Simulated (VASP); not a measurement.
The system is BaTiO3.

```
Ba Ti O
1.0
     3.98526    0.00000    0.00000
     0.00000    3.98526    0.00000
     0.00000    0.00000    4.20222
Ba Ti O
1 1 3
Cartesian
  0.0000 0.0000 -0.0450
  1.9926 1.9926 1.9837
  1.9926 1.9926 0.1718
  1.9926 0.0000 2.1868
  0.0000 1.9926 2.1868
```

| Quantity | Value |
| --- | --- |
| Program | VASP 6.6.1 |
| Task | relaxation of cell and atoms |
| Functional | LDA |
| Potentials or basis | VASP PAW LDA potentials, release 64 (Ba_sv, Ti_sv, O) |
| Cutoff | 600 eV |
| k mesh | 8 × 8 × 8 |
| Occupations | gaussian, width 0.02 eV |
| Spin | no spin polarisation |

At the start: pressure -8.7 GPa; volume 13.35 Å³/atom.

Q: How do energy, volume and symmetry change on relaxing?

A: Over 20 steps the energy falls by 27.2 meV/atom and the volume is 12.39 Å³/atom (-7.1 %); space group P4mm (No. 99, to 0.1 Å) before and after.

Step by step:
```
step  energy change (eV)  largest force (eV/Å)  pressure (GPa)  volume (Å³)
   1              0.0000                0.1568           -8.68        66.74
   2              0.0228                1.6012           11.45        60.00
   3             -0.0959                0.6186           -0.23        63.42
   4             -0.1094                0.1490            0.07        62.81
   5             -0.1095                0.1446            0.05        62.84
   6             -0.1198                0.1409           -0.05        62.64
   7             -0.1317                0.1291            0.10        62.16
   8             -0.1317                0.1411            0.14        62.11
   9             -0.1350                0.0713           -0.32        62.13
  10             -0.1355                0.0648           -0.59        62.14
  11             -0.1343                0.0645            1.27        61.52
  12             -0.1360                0.0190            0.06        61.92
  13             -0.1361                0.0132           -0.01        61.95
  14             -0.1361                0.0134           -0.03        61.97
  15             -0.1361                0.0134           -0.05        61.97
  16             -0.1361                0.0082            0.09        61.93
  17             -0.1361                0.0075            0.03        61.95
  18             -0.1361                0.0068            0.01        61.96
  19             -0.1361                0.0086           -0.02        61.98
  20             -0.1361                0.0042            0.02        61.97
```

Final structure:
```
Ba Ti O
1.0
     3.94097    0.00000    0.00000
     0.00000    3.94097    0.00000
     0.00000    0.00000    3.99001
Ba Ti O
1 1 3
Direct
  0.00000 0.00000 0.00198
  0.50000 0.50000 0.48897
  0.50000 0.50000 0.02225
  0.50000 0.00000 0.51490
  0.00000 0.50000 0.51490
```

The LDA cell relaxation behind this (5 atoms in its input) took 37 min of wall time on one MPI rank of virtual AMD Turin. Command: `mpirun -np 1 vasp_std > vasp.out`. The host was shared with other jobs, which can slow a run.
